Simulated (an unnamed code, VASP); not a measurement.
# BN: VASP beside the unnamed code

```
B N
1.0
     2.50818    0.00000    0.00000
    -1.25409    2.17215    0.00000
     0.00000    0.00000   17.50000
B N
2 2
Direct
  0.33333 0.66667 0.25714
  0.50000 0.50000 0.47314
  0.66667 0.33333 0.25714
  0.83333 0.16667 0.47314
```

Alike in both runs: task single point; functional PBE; dispersion D3(BJ); k mesh 12 × 12 × 1; no spin polarisation.

|  | VASP | unnamed code |
| --- | --- | --- |
| version | VASP 6.6.1 | unnamed code |
| potentials or method | VASP PAW PBE potentials, release 64 (B, N) | scalar-relativistic, plane waves, PAW |
| plane-wave cutoff (eV) | 520 | 450 |
| occupations | tetrahedron | tetrahedron-uncorrected |
| valence electrons in the cell | 16 | 16 |

|  | VASP | unnamed code | unnamed code less VASP |
| --- | --- | --- | --- |
| gap on the k mesh at the Fermi level (eV) | 4.41 | 4.41 | -0.001 |
| rms of the force components (eV/Å) | 0.013 | 0.013 | 0.0000 |

The unnamed code's warnings: band table not solved further.

Cost of the runs:

|  | VASP | unnamed code |
| --- | --- | --- |
| wall time | not given | 7.3 s |
| run on | 1 core | 1 thread |
| processor | Intel Xeon 8259CL | Arm Neoverse V1 |
| launch command | `mpirun -np 1 vasp_std > vasp.out` | `dft run input.yaml --threads 1 --pin off --max-ram 3072MiB --backend cpu --events-out ev --progress --plain --runs-dir out` |

Each run was timed once on a host shared with other jobs, which can slow it. A time includes anything else that the run computed. The unnamed code was a development build.
